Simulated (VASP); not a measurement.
Input of a VASP 6.6.1 run:

INCAR

```
ALGO = Fast
EDIFF = 1E-7
ENCUT = 520
GGA = PS
ISIF = 2
ISMEAR = 0
LASPH = True
LCHARG = True
LELF = True
LREAL = False
LVHAR = True
LWAVE = False
NBANDS = 28
NELM = 100
PREC = Accurate
SIGMA = 0.15
```

KPOINTS

```
k-points
0
Gamma
  15 15 5
```

POSCAR

```
AlNi
1.0
    0.0000000000     -2.8618233747      0.0000000000
    0.0000000000      0.0000000000     -2.8618233747
    8.2854701242     -0.2384852812     -0.2384852812
Al Ni
3 3
Direct
    0.9928041114     -0.0071958886      0.0863506636
    0.9640205568     -0.0359794432      0.4317533181
    0.9352370023     -0.0647629977      0.7771559726
    0.4208452250      0.4208452250      0.9498572999
    0.4784123341      0.4784123341      0.2590519909
    0.4496287796      0.4496287796      0.6044546454
```

Potentials or basis: VASP PAW PBE potentials, release 64 (Al, Ni).

The run is started by

```bash
$ cat potpaw_PBE.64/Al/POTCAR potpaw_PBE.64/Ni/POTCAR > POTCAR
$ mpirun -np 1 vasp_std > vasp.out
```

Predict the band gap on the k mesh.

zero (an odd number of electrons rules out a gap without spin polarisation).

Estimate the pressure.

11.1 GPa.

Stress tensor (GPa, compression positive):
```
14.42  6.29  6.29
 6.29  9.39  3.30
 6.29  3.30  9.39
```

Caveat: the cell differs from its parent crystal (the part above a cut slid along it); the stress differs along the axes, from 9 to 14 GPa; the PAW data sets were made with another functional, which shifts forces and pressure a little. Spin polarisation is off, so any magnetic state and its effect on volume and gap are missing.

The PBEsol single point behind this (6 atoms in its input) took 6.1 min (wall time) on one MPI rank of AMD EPYC 9R45 (Zen 5). The host was shared with other jobs.
